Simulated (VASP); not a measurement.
Crystal: Ti5Si2S.

```
Ti Si S
1.0
    -3.53322    3.53322    2.90225
     3.53322   -3.53322    2.90225
     3.53322    3.53322   -2.90225
Ti Si S
5 2 1
Direct
  0.24695 0.24695 0.49391
  0.75305 0.75305 0.50609
  0.24695 0.75305 0.00000
  0.75305 0.24695 0.00000
  0.50000 0.50000 0.00000
  0.50000 0.00000 0.50000
  0.00000 0.50000 0.50000
  0.00000 0.00000 0.00000
```

The cell was generated, and may not be a known phase.

```yaml
Program: VASP 6.6.1
Task: relaxation of cell and atoms
Functional: PBE
Potentials_or_basis: VASP PAW PBE potentials, release 64 (Ti_sv, Si, S)
Cutoff: 600 eV
k_mesh: 3 × 3 × 3
Occupations: gaussian, width 0.15 eV
Spin: collinear spin
Starting_moments: "[1.0, 1.0, 1.0, 1.0, 1.0, 0.0, 0.0, 0.0] μB"
```

At the start: pressure -0.2 GPa; volume 18.12 Å³/atom.

Question: Where does the relaxation end?

Answer: Over 6 steps the energy falls by 210.3 meV/atom and the volume is 17.34 Å³/atom (-4.3 %); space group I4/mmm (No. 139, to 0.1 Å) before and after; moment 0.00 μB per cell.

Step by step:
```
step  energy change (eV)  largest force (eV/Å)  pressure (GPa)  volume (Å³)
   1              0.0000                2.5204           -0.18       144.92
   2             -1.3244                1.1736           -2.96       144.23
   3             -1.6123                0.3416           -3.43       143.55
   4             -1.6251                0.1988           -3.40       143.38
   5             -1.6297                0.2906            3.50       134.47
   6             -1.6823                0.0318           -0.07       138.72
```

Final structure:
```xyz
8
Lattice="-3.6331 3.6331 2.6275 3.6331 -3.6331 2.6275 3.6331 3.6331 -2.6275" Properties=species:S:1:pos:R:3 pbc="T T T"
Ti    1.6340    1.6340    0.0000
Ti    1.9991    1.9991    2.6275
Ti    1.9991   -1.9991    2.6275
Ti   -1.9991    1.9991    2.6275
Ti    0.0000    0.0000    2.6275
Si    3.6331    0.0000    2.6275
Si    3.6331    0.0000    0.0000
S     3.6331   -3.6331    2.6275
```

Caveat: the k points lie up to 0.49 Å⁻¹ apart in the final cell, too coarse for converged energies and pressures of a metal.

Cost: the PBE cell relaxation behind this (8 atoms in its input) needed 7.9 min (wall time) on one MPI rank of Intel Xeon 6975P-C (Granite Rapids). Command: `mpirun -np 1 vasp_std > vasp.out`. The host was shared with other jobs, which can slow a run.
